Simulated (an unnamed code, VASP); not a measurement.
Two plane-wave programs on As

Contents of INCAR:

```
SYSTEM = As
ALGO     = Normal         ! electronic algorithm
EDIFF    = 1E-6           ! SCF threshold, eV
ENCUT    = 520            ! plane-wave cutoff, eV
GGA      = PS             ! functional
ISIF     = 2              ! what is computed and relaxed
ISMEAR   = 0              ! smearing method
LASPH    = .True.         ! aspherical terms in the spheres
LCHARG   = .True.         ! write CHGCAR
LELF     = .True.         ! ELF
LREAL    = .False.        ! projectors in reciprocal space
LVHAR    = .True.       
LWAVE    = .False.        ! write WAVECAR
NBANDS   = 12             ! bands
NELM     = 80             ! most SCF steps
PREC     = Accurate       ! precision mode
SIGMA    = 0.15           ! smearing width, eV
```

Contents of KPOINTS:

```
k-points
0
Gamma
  18 18 18
  0 0 0
```

Contents of POSCAR:

```
As
1.0
    1.8515532156      1.0689947475      3.4334834500
   -1.8515532156      1.0689947475      3.4334834500
    0.0000000000     -2.1379894949      3.4334834500
As
2
Direct
    0.2275400000      0.2275400000      0.2275400000
    0.7724600000      0.7724600000      0.7724600000
```

Input for the unnamed code:

```yaml
crystal:
  lattice:
    - [1.8515532156, 1.0689947475, 3.43348345]
    - [-1.8515532156, 1.0689947475, 3.43348345]
    - [0.0, -2.1379894949, 3.43348345]
  atoms:
    - { symbol: As, position: [0.22754, 0.22754, 0.22754] }
    - { symbol: As, position: [0.77246, 0.77246, 0.77246] }
basis:
  ecutwfc: 420
kpoints:
  mp_grid: { grid: [18, 18, 18] }
hamiltonian:
  xc: pbesol
scf:
  occupations: { method: gaussian, width: 0.15 }
output:
  forces: true
  stress: true
  eigenvalues: true
```

Change from the starting cell: strain -0.015 along x and y, -0.015 along z, atoms carried along.

Alike in both runs: task single point; functional PBEsol; k mesh 18 × 18 × 18; occupations gaussian, width 0.15 eV; no spin polarisation.

|  | VASP | unnamed code |
| --- | --- | --- |
| version | VASP 6.6.1 | unnamed code |
| potentials or method | VASP PAW PBE potentials, release 64 (As) | scalar-relativistic, plane waves, PAW |
| plane-wave cutoff (eV) | 520 | 420 |
| valence electrons in the cell | 10 | 30 |

```tsv
	VASP	unnamed code	unnamed code less VASP
gap on the k mesh at the Fermi level (eV)	none	none	-
pressure (GPa)	4.6	4.0	-0.53
traceless stress, the component that is largest in VASP (GPa)	-1.63	-1.49	+0.133
rms of the force components (eV/Å)	0.324	0.279	-0.0449
```

VASP's potentials were made for PBE, not for PBEsol. Atom by atom the forces differ by 0.045 eV/Å (rms over components). A gap of «none» marks a metal or a gap that the smearing closes. VASP's potentials hold 10 valence electrons a cell and the unnamed code's 30, so a difference there can come from the potentials and not from the codes.

Time and hardware:

- unnamed code: 17 s of wall time on 1 thread of an Arm Neoverse V2, started by `dft run input.yaml --threads 1 --pin off --max-ram 2560MiB --backend cpu --events-out ev --progress --plain --runs-dir out`.

Each time is that of a single run on a host shared with other jobs, which can slow it. A run may also have computed things that aren't shown. The unnamed code was a development build. These times show the scale of the cost.
